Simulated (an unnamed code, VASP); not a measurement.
# Two plane-wave programs on AlOs

The input INCAR:

```
  PREC = Accurate
  ENCUT = 520
  EDIFF = 1E-6
  ISMEAR = -1
  SIGMA = 0.05
  LREAL = False
  LASPH = True
  NELM = 60
  ALGO = Normal
  ISIF = 2
  LWAVE = False
  LCHARG = True
  LELF = True
  LVHAR = True
  NBANDS = 12
```

The input KPOINTS:

```
regular mesh
0
Gamma
  10 10 10
```

File POSCAR:

```
AlOs
1.0
    2.9979119800      0.0000000000      0.0000000000
    0.0000000000      2.9979119800      0.0000000000
    0.0000000000      0.0000000000      2.9979119800
Al Os
1 1
Direct
   -0.1050000000     -0.1050000000     -0.1050000000
    0.6050000000      0.6050000000      0.6050000000
```

Input for the unnamed code:

```yaml
crystal:
  lattice:
    - [2.99791198, 0.0, 0.0]
    - [0.0, 2.99791198, 0.0]
    - [0.0, 0.0, 2.99791198]
  atoms:
    - { symbol: Al, position: [-0.105, -0.105, -0.105] }
    - { symbol: Os, position: [0.605, 0.605, 0.605] }
kpoints:
  mp_grid: { grid: [10, 10, 10] }
scf:
  occupations: { method: fermi_dirac, width: 0.05 }
hamiltonian:
  xc: lda
  pseudopotentials: { kind: paw }
output:
  forces: true
  stress: true
  eigenvalues: true
  populations: true
```

Change from the starting cell: shortest bond scaled by 0.58, PAW files.

Alike in both runs: task single point; functional LDA; k mesh 10 × 10 × 10; occupations fermi-dirac, width 0.05 eV; no spin polarisation.

|  | VASP | unnamed code |
| --- | --- | --- |
| version | VASP 6.6.1 | unnamed code |
| potentials or method | VASP PAW LDA potentials, release 64 (Al, Os) | PAW with the unnamed code's default frozen-core files, scalar-relativistic |
| plane-wave cutoff (eV) | 520 | 420 |
| valence electrons in the cell | 11 | 19 |

The unnamed code gave:

- pressure (GPa): 179.2
- traceless stress, the component that is largest in VASP (GPa): 176.94
- rms of the force components (eV/Å): 35.712

Question: Which values does VASP return?

Answer: Pressure (GPa): 128.1; traceless stress, the component that is largest in VASP (GPa): 122.71; rms of the force components (eV/Å): 25.260.

LDA's correlation is that of Perdew and Zunger in VASP and of Perdew and Wang (1992) in the unnamed code. Atom by atom the forces differ by 10.452 eV/Å (rms over components). The pressures are high and differ by over a tenth, so treat them with care. VASP's potentials hold 11 valence electrons a cell and the unnamed code's 19, so a difference there can come from the potentials and not from the codes.

Neither program's run includes spin-orbit coupling. Noted on VASP's run: the cell as given lies far from equilibrium.

Run times:

|  | unnamed code | VASP |
| --- | --- | --- |
| wall time | 6.4 s | not given |
| run on | 1 thread | 1 core |
| processor | Arm Neoverse V1 | Intel Xeon 6975P-C (Granite Rapids) |
| launch command | `dft run input.yaml --threads 1 --pin off --max-ram 2048MiB --backend cpu --events-out ev --progress --plain --runs-dir out` | `mpirun -np 1 vasp_std > vasp.out` |

Each run was timed once on a host shared with other jobs, which can slow it. A run may also have computed things that aren't shown. The unnamed code was a development build.
